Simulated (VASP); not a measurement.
# HfCl3 in VASP: single point with r2SCAN

Aim: the single point of HfCl3 with r2SCAN.

Program: VASP 6.6.1. These are calculated values, not measurements. Logs are shortened: lines on timing, memory, paths and dates and some standing lists are left out, and cuts for length are marked.

## Step 1: The cell of the first run

The cell holds a molecule in a box, 4 atoms: a = 15.000 Å, b = 15.500 Å, c = 16.000 Å, α = 90.00°, β = 90.00°, γ = 90.00°.

## Step 2: Single point, r2SCAN, collinear spin

File POSCAR:

```
HfCl3
1.0
   15.0000000000      0.0000000000      0.0000000000
    0.0000000000     15.5000000000      0.0000000000
    0.0000000000      0.0000000000     16.0000000000
Hf Cl
1 3
Direct
    0.5000008858      0.4999957291      0.4998374968
    0.6537559275      0.4994626800      0.4991401285
    0.4236318653      0.6291140198      0.5018713630
    0.4226113214      0.3714275709      0.4991510117
```

File INCAR.step1:

```
SYSTEM = HfCl3
PREC = Accurate ; ENCUT = 440
ISMEAR = 0 ; SIGMA = 0.005
LREAL = .False. ; LASPH = .True.
NELM = 200 ; ISPIN = 2
MAGMOM = 1 0 0 0 ; LMAXMIX = 4
NBANDS = 28 ; ISYM = 0
GGA = PE ; ALGO = Normal
EDIFF = 1E-5 ; LWAVE = .True.
LCHARG = .False. ; GGA_COMPAT = .False.
NELMDL = -8
```

File INCAR.step2:

```
SYSTEM = HfCl3
PREC = Accurate ; ENCUT = 440
EDIFF = 1E-6 ; ISMEAR = 0
SIGMA = 0.005 ; LREAL = .False.
LASPH = .True. ; NELM = 200
ALGO = Normal ; ISIF = 2
LWAVE = .False. ; LCHARG = .False.
ISPIN = 2 ; MAGMOM = 1 0 0 0
LORBIT = 11 ; LMAXMIX = 4
METAGGA = R2SCAN ; LMIXTAU = .True.
NBANDS = 28 ; ISYM = 0
ISTART = 1 ; GGA_COMPAT = .False.
```

File KPOINTS:

```
regular mesh
0
Gamma
  1 1 1
  0 0 0
```

Potentials or basis: VASP PAW PBE potentials, release 64 (Hf_pv, Cl).

Started as:

```bash
$ cat potpaw_PBE.64/Hf_pv/POTCAR potpaw_PBE.64/Cl/POTCAR > POTCAR
$ cp INCAR.step1 INCAR
$ mpirun -np 1 vasp_gam > vasp.out
$ cp INCAR.step2 INCAR
$ mpirun -np 1 vasp_gam > vasp.out
```

OUTCAR:

```text
SYSTEM = HfCl3
   PREC = Accurate
   ENCUT = 440
   EDIFF = 1E-6
   ISMEAR = 0
   LREAL = .False.
   LASPH = .True.
   NELM = 200
   ISIF = 2
   ISPIN = 2
   LORBIT = 11
   METAGGA = R2SCAN
   ISYM = 0
   ISTART = 1

 ion  position               nearest neighbor table
   1  0.500  0.500  0.500-   3 2.31   4 2.31   2 2.31
   2  0.654  0.499  0.499-   1 2.31
   3  0.424  0.629  0.502-   1 2.31
   4  0.423  0.371  0.499-   1 2.31

IMPORTANT INFORMATION: All symmetrisations will be switched off!
NOSYMM: (Re-)initialisation of all symmetry stuff for point group C_1.

----------------------------------------------------------------------------------------

                                     Primitive cell

  volume of cell :    3720.0000

  direct lattice vectors                    reciprocal lattice vectors
    15.000000000  0.000000000  0.000000000     0.066666667  0.000000000  0.000000000
     0.000000000 15.500000000  0.000000000     0.000000000  0.064516129  0.000000000
     0.000000000  0.000000000 16.000000000     0.000000000  0.000000000  0.062500000

  length of vectors
    15.000000000 15.500000000 16.000000000     0.066666667  0.064516129  0.062500000

  position of ions in fractional coordinates (direct lattice)
     0.500000886  0.499995729  0.499837497
     0.653755928  0.499462680  0.499140129
     0.423631865  0.629114020  0.501871363
     0.422611321  0.371427571  0.499151012

  ion indices of the primitive-cell ions
   primitive index   ion index
                 1           1
                 2           2
                 3           3
                 4           4

----------------------------------------------------------------------------------------

 KPOINTS: regular mesh

Automatic generation of k-mesh.
 Grid dimensions read from file:
 generate k-points for:    1    1    1

 Generating k-lattice:

  Cartesian coordinates                     Fractional coordinates (reciprocal lattice)
     0.066666667  0.000000000  0.000000000     1.000000000  0.000000000  0.000000000
     0.000000000  0.064516129  0.000000000     0.000000000  1.000000000  0.000000000
     0.000000000  0.000000000  0.062500000     0.000000000  0.000000000  1.000000000

  Length of vectors
     0.066666667  0.064516129  0.062500000

  Shift w.r.t. Gamma in fractional coordinates (k-lattice)
     0.000000000  0.000000000  0.000000000

 Subroutine IBZKPT returns following result:
 ===========================================

 Found      1 irreducible k-points:

 Following reciprocal coordinates:
            Coordinates               Weight
  0.000000  0.000000  0.000000      1.000000
   k-points           NKPTS =      1   k-points in BZ     NKDIM =      1   number of bands    NBANDS=     28
   number of dos      NEDOS =    301   number of ions     NIONS =      4
   total plane-waves  NPLWV = ******
   dimension x,y,z NGX =   108 NGY =  108 NGZ =  112
   dimension x,y,z NGXF=   216 NGYF=  216 NGZF=  224
   ions per type =               1   3
   NGX,Y,Z   is equivalent  to a cutoff of  11.97, 11.58, 11.64 a.u.
   NGXF,Y,Z  is equivalent  to a cutoff of  23.94, 23.17, 23.27 a.u.
 SYSTEM =  HfCl3
   PREC   = accura    normal or accurate (medium, high low for compatibility)
   ISTART =      1    job   : 0-new  1-cont  2-samecut
   ICHARG =      0    charge: 1-file 2-atom 10-const
   ISPIN  =      2    spin polarized calculation?
   LNONCOLLINEAR =      F non collinear calculations
   LSORBIT =      F    spin-orbit coupling
   LASPH  =      T    aspherical Exc in radial PAW
   ENCUT  =  440.0 eV  32.34 Ry    5.69 a.u.  25.66 26.51 27.37*2*pi/ulx,y,z
   NELM   =    200;   NELMIN=  2; NELMDL=  0     # of ELM steps
   EDIFF  = 0.1E-05   stopping-criterion for ELM
   LREAL  =      F    real-space projection
   EDIFFG = 0.1E-04   stopping-criterion for IOM
   NSW    =      0    number of steps for IOM
   IBRION =     -1    ionic relax: 0-MD 1-quasi-New 2-CG
   NFREE  =      0    steps in history (QN), initial steepest desc. (CG)
   ISIF   =      2    stress and relaxation
   ISYM   =      0    0-nonsym 1-usesym 2-fastsym
   POTIM  = 0.5000    time-step for ionic-motion
   TEBEG  =    0.0;   TEEND  =   0.0 temperature during run
   PSTRESS=    0.0 pullay stress
   NELECT =      31.0000    total number of electrons
   NUPDOWN=      -1.0000    fix difference up-down
   EMIN   =  10.00;   EMAX   =-10.00  energy-range for DOS
   EFERMI =   0.00;   METHOD = LEGACY
   ISMEAR =     0;   SIGMA  =   0.01  broadening in eV -4-tet -1-fermi 0-gaus
   EFERMI_NEDOS =   21; number of points for ismear=-14 and -15
   IALGO  =     38    algorithm
   IMIX   =      4    mixing-type and parameters
     AMIX     =   0.40;   BMIX     =  1.00
     AMIX_MAG =   1.60;   BMIX_MAG =  1.00
  volume/ion in A,a.u.               =     930.00      6275.95
  Fermi-wavevector in a.u.,A,eV,Ry     =   0.331905  0.627210  1.498835  0.110161
  Thomas-Fermi vector in A             =   1.228460
   LORBIT       =     11    0 simple, 1 ext, 2 COOP (PROOUT), +10 PAW based schemes
   METAGGA = R2SCAN    functional components
   LHFCALC =     F    Hartree Fock is set to
   AEXX    =    0.0000 exact exchange contribution
   IVDW    =     0    specifies the selected vdW correction
   LEPSILON=     F    determine dielectric tensor
   LRPA    =     F    only Hartree local field effects (RPA)
 spin polarized calculation
 Gauss-broadening in eV      SIGMA  =   0.01
  energy-cutoff  :      440.00
  volume of cell :     3720.00
 maximum number of plane-waves:     38973
 NGX is ok and might be reduce to   108
   NGX = 51   NGY = 53   NGZ = 55

 number of electron      31.0000000 magnetization       1.0000000

 Free energy of the ion-electron system (eV)
  ---------------------------------------------------
  ext. energy  EPLUGINS =         0.00000000
  ---------------------------------------------------
  free energy    TOTEN  =       -69.20316217 eV

  energy without entropy =      -69.20316217  energy(sigma->0) =      -69.20316217

 E-fermi :  -5.1103     XC(G=0):  -0.3918

 val. band max:       -5.2049679025   @ k =   0.0000   0.0000   0.0000
 cond. band min:      -2.6977999194   @ k =   0.0000   0.0000   0.0000
 fundamental gap:      2.5071679831
 Fermi energy:        -5.1102688516

 spin component 1

 k-point     1 :       0.0000    0.0000    0.0000
  band No.  band energies     occupation
      1     -37.9924      1.00000
      2     -37.9922      1.00000
      3     -37.9181      1.00000
      4     -21.4515      1.00000
      5     -21.1448      1.00000
      6     -21.1444      1.00000
[... 19 lines left out ...]
     26       0.7784      0.00000
     27       0.8030      0.00000
 Fermi energy:        -5.1102688516

 spin component 2

 k-point     1 :       0.0000    0.0000    0.0000
  band No.  band energies     occupation
      1     -37.7787      1.00000
      2     -37.7785      1.00000
      3     -37.2773      1.00000
      4     -21.4637      1.00000
      5     -21.1597      1.00000
      6     -21.1593      1.00000
[... 19 lines left out ...]
     26       0.7863      0.00000
     27       0.8342      0.00000
 [bands above 27 left out]

------------------------ aborting loop because EDIFF is reached ----------------------------------------

  FORCE on cell =-STRESS in cart. coord.  units (eV):
  Direction    XX          YY          ZZ          XY          YZ          ZX
  --------------------------------------------------------------------------------------
  -------------------------------------------------------------------------------------
  Total       -0.5194621     -0.5173201     -0.0909498     -0.0012023     -0.0047647      0.0026408
  in kB       -0.2237286     -0.2228061     -0.0391714     -0.0005178     -0.0020521      0.0011374
  external PRESSURE =      -0.1619020 kB  Pullay stress =       0.0000000 kB

 VOLUME and BASIS-vectors are now :
 -----------------------------------------------------------------------------
  energy-cutoff  :      440.00
  volume of cell :     3720.00
      direct lattice vectors                 reciprocal lattice vectors
    15.000000000  0.000000000  0.000000000     0.066666667  0.000000000  0.000000000
     0.000000000 15.500000000  0.000000000     0.000000000  0.064516129  0.000000000
     0.000000000  0.000000000 16.000000000     0.000000000  0.000000000  0.062500000

 POSITION                                       TOTAL-FORCE (eV/Angst)
 -----------------------------------------------------------------------------------
      7.50001      7.74993      7.99740        -0.000623     -0.000487      0.003042
      9.80634      7.74167      7.98624        -0.123085      0.000682      0.000422
      6.35448      9.75127      8.02994         0.061613     -0.105461     -0.002933
      6.33917      5.75713      7.98642         0.062095      0.105266     -0.000531
 -----------------------------------------------------------------------------------
    total drift:                               -0.002947      0.000898      0.000929

  FREE ENERGIE OF THE ION-ELECTRON SYSTEM (eV)
  ---------------------------------------------------
  free  energy   TOTEN  =       -69.2031621733 eV

  energy  without entropy=      -69.2031621733  energy(sigma->0) =      -69.20316217

 total charge

# of ion       s       p       d       tot
------------------------------------------
    1        0.353   6.374   1.510   8.237
    2        1.611   3.572   0.000   5.182
    3        1.611   3.572   0.000   5.182
    4        1.611   3.572   0.000   5.182
--------------------------------------------------
tot          5.185  17.089   1.510  23.784

 magnetization (x)

# of ion       s       p       d       tot
------------------------------------------
    1        0.094   0.010   0.486   0.590
    2        0.001  -0.014   0.000  -0.013
    3        0.001  -0.014   0.000  -0.013
    4        0.001  -0.014   0.000  -0.013
--------------------------------------------------
tot          0.097  -0.031   0.486   0.552
```

Run time: 42 min. Hardware: 1 thread of Oxide Virtual Turin-like, shared host; peak memory 3.5 GiB.

What came out:

```
Free energy                                           : -69.2032 eV
Largest force                                         : 0.123 eV/Å
Gap between the frontier levels                       : 2.51 eV
Net moment                                            : 1.00 μB per cell
Site moments                                          : Hf +0.59; Cl -0.01 μB
Valence electrons inside the program's atomic spheres : Hf 8.24; Cl 5.18
```

Forces in eV/Å, atoms in the order of the input:
```
Hf  -0.001  0.000  0.003
Cl  -0.123  0.001  0.000
Cl   0.062 -0.105 -0.003
Cl   0.062  0.105 -0.001
```

Caveat: the PAW data sets were made with another functional, which shifts forces and pressure a little; spin-orbit coupling is left out, which moves the levels of the heavy elements.
